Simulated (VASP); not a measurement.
The system is Br.

```xyz
1
Lattice="-1.2868 1.7200 3.5780 1.2868 -1.7200 3.5780 1.2868 1.7200 -3.5780" Properties=species:S:1:pos:R:3 pbc="T T T"
Br    0.0000    0.0000    0.0000
```

| Property | Result |
| --- | --- |
| Program | VASP 6.6.1 |
| Task | relaxation of cell and atoms |
| Functional | PBEsol |
| Dispersion | D3(BJ) |
| Potentials or basis | VASP PAW PBE potentials, release 64 (Br) |
| Cutoff | 600 eV |
| k mesh | 13 × 13 × 13 |
| Occupations | fermi-dirac, width 0.05 eV |
| Spin | no spin polarisation |

At the start: pressure -1.9 GPa; volume 31.68 Å³/atom.

Task: Where does the relaxation end?

Result: Over 15 steps the energy falls by 20.8 meV/atom and the volume is 27.71 Å³/atom (-12.5 %); space group Immm (No. 71, to 0.1 Å) before and after.

The path:
```tsv
step	energy change (eV)	largest force (eV/Å)	pressure (GPa)	volume (Å³)
1	0.0000	0.0000	-1.94	31.68
2	-0.0012	0.0000	1.14	29.95
3	-0.0074	0.0000	-0.47	30.75
4	-0.0123	0.0000	-0.37	30.05
5	-0.0176	0.0000	-0.09	28.78
6	-0.0178	0.0000	0.05	28.40
7	-0.0178	0.0000	-0.01	28.52
8	-0.0190	0.0000	-0.20	28.37
9	-0.0199	0.0000	-0.54	28.10
10	-0.0204	0.0000	-0.39	27.98
11	-0.0208	0.0000	-0.11	27.73
12	-0.0208	0.0000	-0.05	27.70
13	-0.0208	0.0000	-0.11	27.71
14	-0.0208	0.0000	-0.08	27.71
15	-0.0208	0.0000	-0.02	27.71
```

Final structure:
```yaml
crystal:
  lattice:
    - [-1.26990, 1.64971, 3.30682]
    - [1.26990, -1.64971, 3.30682]
    - [1.26990, 1.64971, -3.30682]
  atoms:
    - { symbol: Br, position: [0.00000, 0.00000, 0.00000] }
```

Caveat: the PAW data sets were made with another functional, which shifts forces and pressure a little; an odd number of electrons without spin polarisation forces a metal; a magnetic or distorted state may lie lower.

The PBEsol+D3(BJ) cell relaxation behind this took 6 min of wall time on one MPI rank of Intel Xeon 6975P-C (Granite Rapids). Launch command: `mpirun -np 1 vasp_std > vasp.out`. The host was shared with other jobs, which can slow a run.
